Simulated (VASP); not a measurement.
# Mn2S3 (P4mm) in VASP: single point with PBE

Aim: the single point of Mn2S3 with PBE.

Program: VASP 6.6.1. These are calculated values, not measurements. Logs are shortened: lines on timing, memory, paths and dates and some standing lists are left out, and cuts for length are marked.

## 1. The cell of the first run

Symmetry: P4mm, No. 99, tetragonal system. The conventional cell has a = 3.890 Å, b = 3.890 Å, c = 6.254 Å, α = 90.00°, β = 90.00°, γ = 90.00°. Mn (site symmetry 4mm) has 5 S at 2.26 Å within 3.0 Å. Within 3.6 Å of Mn (site symmetry 4mm) lie 8 S at 2.76 to 2.89 Å. S (site symmetry 2mm) has 4 Mn at 2.26 to 2.76 Å and 4 S at 2.75 Å within 3.0 Å. Within 3.0 Å of S (site symmetry 4mm) lie 5 Mn at 2.26 to 2.89 Å.

The cell was generated, and may not be a known phase.

## 2. Single point, PBE, collinear spin, ferromagnetic start

File INCAR:

```
SYSTEM = Mn2S3
PREC = Accurate ; ENCUT = 500
EDIFF = 1E-6 ; ISMEAR = 0
SIGMA = 0.15 ; LREAL = .False.
LASPH = .True. ; NELM = 200
ALGO = Normal ; ISIF = 2
LWAVE = .False. ; LCHARG = .True.
ISPIN = 2 ; MAGMOM = 4 4 0 0 0
LORBIT = 11 ; LMAXMIX = 4
GGA = PE ; LELF = .True.
LVHAR = .True. ; NBANDS = 34
GGA_COMPAT = .False.
```

File KPOINTS:

```
Automatic mesh
0
Gamma
  3 3 2
  0 0 0
```

File POSCAR:

```
Mn2S3
1.0
    3.8895119473      0.0000000000      0.0000000000
    0.0000000000      3.8895119473      0.0000000000
    0.0000000000      0.0000000000      6.2539842324
Mn S
2 3
Direct
    0.5000000000      0.5000000000      0.3588789016
    0.0000000000      0.0000000000     -0.1436437636
    0.5000000000      0.0000000000      0.5436003795
    0.0000000000      0.5000000000      0.5436003795
    0.5000000000      0.5000000000      0.9968113429
```

Potentials or basis: VASP PAW PBE potentials, release 64 (Mn_pv, S).

Run with:

```
$ cat potpaw_PBE.64/Mn_pv/POTCAR potpaw_PBE.64/S/POTCAR > POTCAR
$ mpirun -np 1 vasp_std > vasp.out
```

OUTCAR:

```text
SYSTEM = Mn2S3
   PREC = Accurate
   ENCUT = 500
   EDIFF = 1E-6
   ISMEAR = 0
   LREAL = .False.
   LASPH = .True.
   NELM = 200
   ISIF = 2
   ISPIN = 2
   LORBIT = 11
   GGA = PE

 ion  position               nearest neighbor table
   1  0.500  0.500  0.359-   3 2.26   4 2.26   3 2.26   4 2.26   5 2.26
   2  0.000  0.000  0.856-   3 2.76   4 2.76   4 2.76   3 2.76   5 2.89   5 2.89   5 2.89   5 2.89

   3  0.500  0.000  0.544-   1 2.26   1 2.26   4 2.75   4 2.75   4 2.75   4 2.75   2 2.76   2 2.76

   4  0.000  0.500  0.544-   1 2.26   1 2.26   3 2.75   3 2.75   3 2.75   3 2.75   2 2.76   2 2.76

   5  0.500  0.500  0.997-   1 2.26   2 2.89   2 2.89   2 2.89   2 2.89

  LATTYP: Found a simple tetragonal cell.
 ALAT       =     3.8895119473
 C/A-ratio  =     1.6079097628

  Lattice vectors:

 A1 = (   3.8895119473,   0.0000000000,   0.0000000000)
 A2 = (   0.0000000000,   3.8895119473,   0.0000000000)
 A3 = (   0.0000000000,   0.0000000000,   6.2539842324)

Analysis of symmetry for initial positions (statically):
=====================================================================
 Subroutine PRICEL returns:
 Original cell was already a primitive cell.

 Routine SETGRP: Setting up the symmetry group for a
 simple tetragonal supercell.

 Subroutine GETGRP returns: Found  8 space group operations
 (whereof  8 operations were pure point group operations)
 out of a pool of 16 trial point group operations.

The static configuration has the point symmetry C_4v.

Analysis of symmetry for dynamics (positions and initial velocities):
=====================================================================
 Subroutine PRICEL returns:
 Original cell was already a primitive cell.

 Routine SETGRP: Setting up the symmetry group for a
 simple tetragonal supercell.

 Subroutine GETGRP returns: Found  8 space group operations
 (whereof  8 operations were pure point group operations)
 out of a pool of 16 trial point group operations.

The dynamic configuration has the point symmetry C_4v.

Analysis of structural, dynamic, and magnetic symmetry:
=====================================================================
[... 120 lines left out ...]
  Thomas-Fermi vector in A             =   2.401461
   LORBIT       =     11    0 simple, 1 ext, 2 COOP (PROOUT), +10 PAW based schemes
   GGA     = PE    functional components
   LHFCALC =     F    Hartree Fock is set to
   AEXX    =    0.0000 exact exchange contribution
   IVDW    =     0    specifies the selected vdW correction
   LEPSILON=     F    determine dielectric tensor
   LRPA    =     F    only Hartree local field effects (RPA)
 spin polarized calculation
 Gauss-broadening in eV      SIGMA  =   0.15
  energy-cutoff  :      500.00
  volume of cell :       94.61
 maximum number of plane-waves:      2416
   NGX = 15   NGY = 15   NGZ = 23

 number of electron      43.9999957 magnetization       7.7811595

 Free energy of the ion-electron system (eV)
  ---------------------------------------------------
  ext. energy  EPLUGINS =         0.00000000
  ---------------------------------------------------
  free energy    TOTEN  =       -30.78380674 eV

  energy without entropy =      -30.74315980  energy(sigma->0) =      -30.76348327

 E-fermi :   5.7371     XC(G=0): -10.0859

 val. band max:        5.6421608792   @ k =   0.3333   0.0000   0.5000
 cond. band min:       5.7616446730   @ k =   0.0000   0.0000   0.0000
 fundamental gap:      0.1194837938
 Fermi energy:         5.7370840707

 spin component 1

 k-point     1 :       0.0000    0.0000    0.0000
  band No.  band energies     occupation
      1     -45.1501      1.00000
      2     -45.1501      1.00000
      3     -45.1393      1.00000
      4     -44.3739      1.00000
      5     -44.3739      1.00000
      6     -44.1835      1.00000
[... 211 lines left out ...]
     33      12.1360      0.00000
     34      13.4543      0.00000
 Fermi energy:         5.7370840707

 spin component 2

 k-point     1 :       0.0000    0.0000    0.0000
  band No.  band energies     occupation
      1     -41.3593      1.00000
      2     -41.3593      1.00000
      3     -41.1332      1.00000
      4     -40.5446      1.00000
      5     -40.5359      1.00000
      6     -40.5359      1.00000
[... 211 lines left out ...]
     33      13.0297      0.00000
     34      14.0335      0.00000

------------------------ aborting loop because EDIFF is reached ----------------------------------------

  FORCE on cell =-STRESS in cart. coord.  units (eV):
  Direction    XX          YY          ZZ          XY          YZ          ZX
  --------------------------------------------------------------------------------------
  -------------------------------------------------------------------------------------
  Total       -0.1084642     -0.1084642     -0.4359510      0.0000000     -0.0000000      0.0000000
  in kB       -1.8367490     -1.8367490     -7.3824625      0.0000000     -0.0000000      0.0000000
  external PRESSURE =      -3.6853201 kB  Pullay stress =       0.0000000 kB

 VOLUME and BASIS-vectors are now :
 -----------------------------------------------------------------------------
  energy-cutoff  :      500.00
  volume of cell :       94.61
      direct lattice vectors                 reciprocal lattice vectors
     3.889511947  0.000000000  0.000000000     0.257101666  0.000000000  0.000000000
     0.000000000  3.889511947  0.000000000     0.000000000  0.257101666  0.000000000
     0.000000000  0.000000000  6.253984232     0.000000000  0.000000000  0.159898069

 POSITION                                       TOTAL-FORCE (eV/Angst)
 -----------------------------------------------------------------------------------
      1.94476      1.94476      2.24442         0.000000      0.000000     -0.002639
      0.00000      0.00000      5.35564         0.000000     -0.000000     -0.025267
      1.94476      0.00000      3.39967         0.000000     -0.000000     -0.007142
      0.00000      1.94476      3.39967         0.000000     -0.000000     -0.007142
      1.94476      1.94476      6.23404         0.000000     -0.000000      0.042191
 -----------------------------------------------------------------------------------
    total drift:                                0.000000      0.000000     -0.000361

  FREE ENERGIE OF THE ION-ELECTRON SYSTEM (eV)
  ---------------------------------------------------
  free  energy   TOTEN  =       -30.7838067356 eV

  energy  without entropy=      -30.7431597980  energy(sigma->0) =      -30.76348327

 total charge

# of ion       s       p       d       tot
------------------------------------------
    1        0.323   6.334   5.097  11.753
    2        0.185   6.110   4.905  11.199
    3        1.380   2.279   0.000   3.659
    4        1.380   2.279   0.000   3.659
    5        1.333   2.351   0.000   3.684
--------------------------------------------------
tot          4.602  19.352  10.001  33.954

 magnetization (x)

# of ion       s       p       d       tot
------------------------------------------
    1        0.030   0.055   2.786   2.871
    2        0.047   0.030   4.243   4.320
    3        0.013  -0.050   0.000  -0.036
    4        0.013  -0.050   0.000  -0.036
    5        0.012   0.036   0.000   0.048
--------------------------------------------------
tot          0.116   0.022   7.028   7.166
```

It took 31 s on 1 thread of Intel Xeon 8481C, shared host; peak memory 0.22 GiB.

Results:

| Quantity | Value |
| --- | --- |
| Free energy | -30.7838 eV |
| Pressure | -0.4 GPa |
| Largest force | 0.042 eV/Å |
| Net moment | 7.78 μB per cell |
| Site moments | Mn +2.87, +4.32; S -0.04, +0.05 (each value once) μB |
| Valence electrons inside the program's atomic spheres | Mn 11.75, 11.20; S 3.66, 3.68 (each value once) |

Forces in eV/Å, atoms in the order of the input:
```
Mn   0.000  0.000 -0.003
Mn   0.000  0.000 -0.025
S    0.000  0.000 -0.007
S    0.000  0.000 -0.007
S    0.000  0.000  0.042
```

Levels at points of the mesh, in eV from the Fermi level:
Spin up:
```tsv
k point	band 24	band 25	band 26	band 27	band 28	band 29
(0.00, 0.00, 0.00)	-0.69	-0.58	0.99	1.20	1.20	1.31
(0.00, 0.00, 0.50)	-1.55	-1.55	0.99	1.12	1.12	1.46
```
Spin down:
| k point | band 14 | band 15 | band 16 | band 17 | band 18 | band 19 | band 20 | band 21 | band 22 | band 23 |
| --- | --- | --- | --- | --- | --- | --- | --- | --- | --- | --- |
| (0.00, 0.00, 0.00) | -2.85 | -2.14 | -2.14 | -0.83 | -0.83 | 0.02 | 0.06 | 0.48 | 0.89 | 1.22 |
| (0.00, 0.00, 0.50) | -3.30 | -2.12 | -2.12 | -0.73 | -0.73 | 0.08 | 0.32 | 0.66 | 0.86 | 1.02 |

Caveat: the k points lie up to 0.54 Å⁻¹ apart; semilocal functionals often make such compounds metallic where correlation or magnetic order opens a gap, which also shifts bond lengths; the run started ferromagnetic, and an antiferromagnetic order may lie lower in energy.
